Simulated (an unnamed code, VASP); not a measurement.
**Two plane-wave programs on Cr**

Contents of INCAR:

```
PREC = Accurate
ENCUT = 520
EDIFF = 1E-6
ISMEAR = -1
SIGMA = 0.05
LREAL = F
LASPH = T
NELM = 150
ALGO = Normal
ISIF = 2
LWAVE = F
LCHARG = F
ISPIN = 2
MAGMOM = 3.003 -3.003
LORBIT = 11
LMAXMIX = 4
GGA = RP
NBANDS = 23
```

Contents of KPOINTS:

```
Automatic mesh
0
Gamma
  11 11 11
```

POSCAR

```
Cr
1.0
    0.0000000000      2.7678974814      2.7678974814
    2.7678974814      0.0000000000      2.7678974814
    2.7678974814      2.7678974814      0.0000000000
Cr
2
Direct
    0.1250000000      0.1250000000      0.1250000000
    0.8750000000      0.8750000000      0.8750000000
```

Input for the unnamed code:

```yaml
crystal:
  lattice:
    - [0.0, 2.7678974814, 2.7678974814]
    - [2.7678974814, 0.0, 2.7678974814]
    - [2.7678974814, 2.7678974814, 0.0]
  atoms:
    - { symbol: Cr, position: [0.125, 0.125, 0.125], spin: 3.003 }
    - { symbol: Cr, position: [0.875, 0.875, 0.875], spin: -3.003 }
hamiltonian:
  xc: rpbe
  pseudopotentials:
    kind: paw
    paw:
      Cr: "pseudopotentials/Cr.paw"
basis:
  ecutwfc: 420
  fft_grid_basis: typed
kpoints:
  mp_grid: { grid: [11, 11, 11], shift: [0, 0, 0] }
magnetization:
  spin_polarized: true
scf:
  occupations: { method: fermi_dirac, width: 0.05 }
  lower_state_search: "off"
output:
  stress: true
```

Alike in both runs: task single point; functional RPBE; k mesh 11 × 11 × 11; occupations fermi-dirac, width 0.05 eV; collinear spin.

```csv
,VASP,unnamed code
version,VASP 6.6.1,unnamed code
potentials or method,"VASP PAW PBE potentials, release 64 (Cr_pv)","plane waves (420 eV) with PAW, scalar-relativistic"
plane-wave cutoff (eV),520,420
valence electrons in the cell,24,28
```

```csv
,VASP,unnamed code,unnamed code less VASP
pressure (GPa),1.2,1.0,-0.16
net moment per atom (μB),0.00,0.00,0.000
size of the moment on the site where the two differ most (μB),3.13,2.90,-0.235
```

VASP's potentials were made for PBE, not for RPBE. Site moments also hang on the region over which each program counts them. With one functional, cell and mesh, what is left measures potentials, basis and numerics. VASP's potentials hold 24 valence electrons a cell and the unnamed code's 28, so a difference there can come from the potentials and not from the codes.

How long it took:

- unnamed code: 5.4 s of wall time on 2 threads of an Arm Neoverse V2.

Each run was timed once on a shared host, so it is rough. A time includes anything else that the run computed. The unnamed code was a development build. These times show the scale of the cost.
